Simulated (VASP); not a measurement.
A run of VASP 6.6.1:

The input INCAR:

```
SYSTEM = Co
PREC = Accurate
ENCUT = 600
EDIFF = 1E-6
ISMEAR = -1
SIGMA = 0.1
LREAL = .False.
LASPH = .True.
NELM = 200
ALGO = Normal
ISIF = 2
LWAVE = .False.
LCHARG = .True.
ISPIN = 2
MAGMOM = 2.5 -2.5
LORBIT = 11
LMAXMIX = 4
LELF = .True.
LVHAR = .True.
NBANDS = 20
GGA_COMPAT = .False.
```

The input KPOINTS:

```
Automatic mesh
0
Gamma
  16 16 9
  0 0 0
```

Contents of POSCAR:

```
Co
1.0
    2.4376177000      0.0000000000      0.0000000000
   -1.2188083600      2.1110385800      0.0000000000
    0.0000000000      0.0000000000      4.2308309038
Co
2
Direct
    0.6666666667      0.3333333333      0.2598610000
    0.3333333333      0.6666666667      0.7401390000
```

Potentials or basis: VASP PAW LDA potentials, release 64 (Co).

The run is started by

```console
$ cat potpaw_LDA.64/Co/POTCAR > POTCAR
$ mpirun -np 1 vasp_std > vasp.out
```

Hardware: 1 thread of Oxide Virtual Turin-like Processor (shared host).

Problem. Estimate the wall time of this run.

Solution. Run time: 5.6 min on 1 thread of Oxide Virtual Turin-like Processor, with other jobs on the host, peak memory 0.24 GiB. Counts: scf iterations 19, k points 234.
